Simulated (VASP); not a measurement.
Set up this calculation in VASP 6.6.1, as the native input.

```
Task                   : single point
Functional             : PBE
Potentials or basis    : VASP PAW PBE potentials, release 64 (Rb_sv, Lu, Te)
Cutoff                 : 520 eV
k mesh                 : 4 × 4 × 4
Occupations            : gaussian, width 0.1 eV
Spin                   : no spin polarisation
Dipole correction      : no
Further INCAR settings : ALGO = Normal; EDIFF = 1e-07; NBANDS = 48
```

The structure of Rb3LuTe4 lies in POSCAR:

```
Rb3LuTe4
1.0
    6.5139083200      0.0000000000      0.0000000000
    0.0000000000      6.5139083200      0.0000000000
    0.0000000000      0.0000000000      6.5139083200
Rb Lu Te
3 1 4
Direct
    0.0000000000      0.0000000000      0.5000000000
    0.0000000000      0.5000000000      0.0000000000
    0.5000000000      0.0000000000      0.0000000000
    0.5000000000      0.5000000000      0.5000000000
    0.0000000000      0.0000000000      0.0000000000
    0.5000000000      0.5000000000      0.0000000000
    0.5000000000      0.0000000000      0.5000000000
    0.0000000000      0.5000000000      0.5000000000
```

The cell was generated, and may not be a known phase.

The input as run:

INCAR

```
PREC = Accurate
ENCUT = 520
EDIFF = 1E-7
ISMEAR = 0
SIGMA = 0.1
LREAL = False
LASPH = True
NELM = 80
ALGO = Normal
ISIF = 2
LWAVE = False
LCHARG = False
GGA = PE
NBANDS = 48
```

KPOINTS

```
Automatic mesh
0
Gamma
  4 4 4
```

Potentials or basis: VASP PAW PBE potentials, release 64 (Rb_sv, Lu, Te).

Command:

```console
$ cat potpaw_PBE.64/Rb_sv/POTCAR potpaw_PBE.64/Lu/POTCAR potpaw_PBE.64/Te/POTCAR > POTCAR
$ mpirun -np 1 vasp_std > vasp.out
```

It gave:

```json
{
  "Pressure": "5.0 GPa",
  "Band gap on the k mesh": "zero (bands 38 and 39 overlap by 1.03 eV)"
}
```

Caveat: the cell stands under pressure; spin-orbit coupling is left out, which moves the levels of the heavy elements.

Run time: 3.3 min on 1 thread of Intel(R) Xeon(R) Platinum 8259CL CPU @ 2.50GHz (Skylake/Cascade Lake) (shared host), peak memory 0.4 GiB.
